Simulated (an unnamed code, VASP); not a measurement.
**Two plane-wave programs on Ta2N**

```
Ta N
1.0
     5.09638    0.00000    0.00000
    -2.54819    4.41360    0.00000
     0.00000    0.00000    5.14072
Ta N
6 3
Direct
  0.65498 0.65498 0.75260
  0.00000 0.34502 0.75260
  0.34502 0.00000 0.75260
  0.34502 0.34502 0.24740
  0.00000 0.65498 0.24740
  0.65498 0.00000 0.24740
  0.66667 0.33333 0.50000
  0.33333 0.66667 0.50000
  0.00000 0.00000 0.00000
```

Alike in both runs: task single point; functional LDA; k mesh 9 × 9 × 8; occupations gaussian, width 0.15 eV; no spin polarisation.

|  | VASP | unnamed code |
| --- | --- | --- |
| version | VASP 6.6.1 | unnamed code |
| potentials or method | VASP PAW LDA potentials, release 64 (Ta_sv_GW, N) | scalar-relativistic, plane waves, PAW |
| plane-wave cutoff (eV) | 700 | 520 |
| valence electrons in the cell | 93 | 93 |

```csv
,VASP,unnamed code,unnamed code less VASP
gap on the k mesh at the Fermi level (eV),none,none,-
pressure (GPa),2.1,1.2,-0.90
"traceless stress, the component that is largest in VASP (GPa)",-13.29,-13.34,-0.048
rms of the force components (eV/Å),0.796,0.788,-0.0077
```

The unnamed code warns that its potentials were made for another functional, while VASP's fit it. LDA's correlation is that of Perdew and Zunger in VASP and of Perdew and Wang (1992) in the unnamed code. Atom by atom the forces differ by 0.012 eV/Å (rms over components). A gap of «none» marks a metal or a gap that the smearing closes.

Spin-orbit coupling is off throughout.

Cost of the runs:

- unnamed code: 8.2 s of wall time on 4 threads of an AMD EPYC 7R43 (Zen 3), started by `dft run input.yaml --threads 4 --pin off --max-ram 8192MiB --backend cpu --events-out ev --progress --plain --runs-dir out`.

Each time is that of a single run on a shared host, so it is rough. A run may also have computed things that aren't shown. The unnamed code was a development build. These times show the scale of the cost.
